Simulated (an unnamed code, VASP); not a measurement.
**One calculation of Cu3O2, two programs**

INCAR

```
PREC     = Accurate       # precision mode
ENCUT    = 600            # plane-wave cutoff, eV
EDIFF    = 1E-6           # SCF threshold, eV
ISMEAR   = -1             # smearing method
SIGMA    = 0.05           # smearing width, eV
LREAL    = F              # projectors in reciprocal space
LASPH    = T              # aspherical terms in the spheres
NELM     = 80             # most SCF steps
ALGO     = Normal         # electronic algorithm
ISIF     = 3              # what is computed and relaxed
LWAVE    = F              # write WAVECAR
LCHARG   = F              # write CHGCAR
GGA      = RE             # functional
IBRION   = 2              # ionic algorithm
NSW      = 60             # ionic steps
EDIFFG   = -0.01          # ionic threshold
```

Contents of KPOINTS:

```
Automatic mesh
0
Gamma
  9 9 9
```

POSCAR

```
Cu3O2
1.0
   -2.0229820000      2.0229820000      3.6736170000
    2.0229820000     -2.0229820000      3.6736170000
    2.0229820000      2.0229820000     -3.6736170000
Cu O
3 2
Direct
    0.0000000000      0.0000000000      0.0000000000
    0.7500000000      0.2500000000      0.5000000000
    0.2500000000      0.7500000000      0.5000000000
    0.5000000000      0.0000000000      0.5000000000
    0.0000000000      0.5000000000      0.5000000000
```

File input.yaml:

```yaml
crystal:
  lattice:
    - [-2.022982, 2.022982, 3.673617]
    - [2.022982, -2.022982, 3.673617]
    - [2.022982, 2.022982, -3.673617]
  atoms:
    - { symbol: Cu, position: [0.0, 0.0, 0.0] }
    - { symbol: Cu, position: [0.75, 0.25, 0.5] }
    - { symbol: Cu, position: [0.25, 0.75, 0.5] }
    - { symbol: O, position: [0.5, 0.0, 0.5] }
    - { symbol: O, position: [0.0, 0.5, 0.5] }
hamiltonian:
  xc: revpbe
  pseudopotentials: { kind: paw }
kpoints:
  mp_grid: { grid: [9, 9, 9] }
scf:
  occupations: { method: fermi_dirac, width: 0.05 }
output:
  forces: true
  stress: true
  eigenvalues: true
relax:
  f_tol: 0.01
  max_steps: 40
  cell: { stress_tol: 0.05 }
```

Alike in both runs: task relaxation of cell and atoms; functional revPBE; k mesh 9 × 9 × 9; occupations fermi-dirac, width 0.05 eV; no spin polarisation.

|  | VASP | unnamed code |
| --- | --- | --- |
| version | VASP 6.6.1 | unnamed code |
| potentials or method | VASP PAW PBE potentials, release 64 (Cu, O) | unnamed-code PAW |
| plane-wave cutoff (eV) | 600 | 420 |
| valence electrons in the cell | 45 | 69 |

```csv
,VASP,unnamed code,unnamed code less VASP
"gap on the k mesh at the Fermi level, each at its own relaxed structure (eV)",none,none,-
relaxed volume (Å³/atom),12.58,12.53,-0.047
relaxed length of the cell vector where the two differ most in proportion (Å),4.710,4.702,-0.0086
```

VASP's potentials were made for PBE, not for revPBE. A gap of «none» marks a metal or a gap that the smearing closes. VASP's potentials hold 45 valence electrons a cell and the unnamed code's 69, so a difference there can come from the potentials and not from the codes.

Noted on the unnamed code's run: the plane-wave basis is chosen anew once the cell has moved, so the energies of steps on either side of that aren't comparable.

Time and hardware:

|  | VASP | unnamed code |
| --- | --- | --- |
| wall time | not given | 48 s |
| run on | 1 core | 2 threads |
| processor | AMD EPYC 7R32 (Zen 2) | Arm Neoverse V1 |
| launch command | `mpirun -np 1 vasp_std > vasp.out` | `dft run input.yaml --threads 2 --pin off --max-ram 5632MiB --backend cpu --events-out ev --progress --plain --runs-dir out` |

Each run was timed once on a host shared with other jobs, which can slow it. The unnamed code's time covers its whole relaxation, of 7 steps. The unnamed code was a development build.
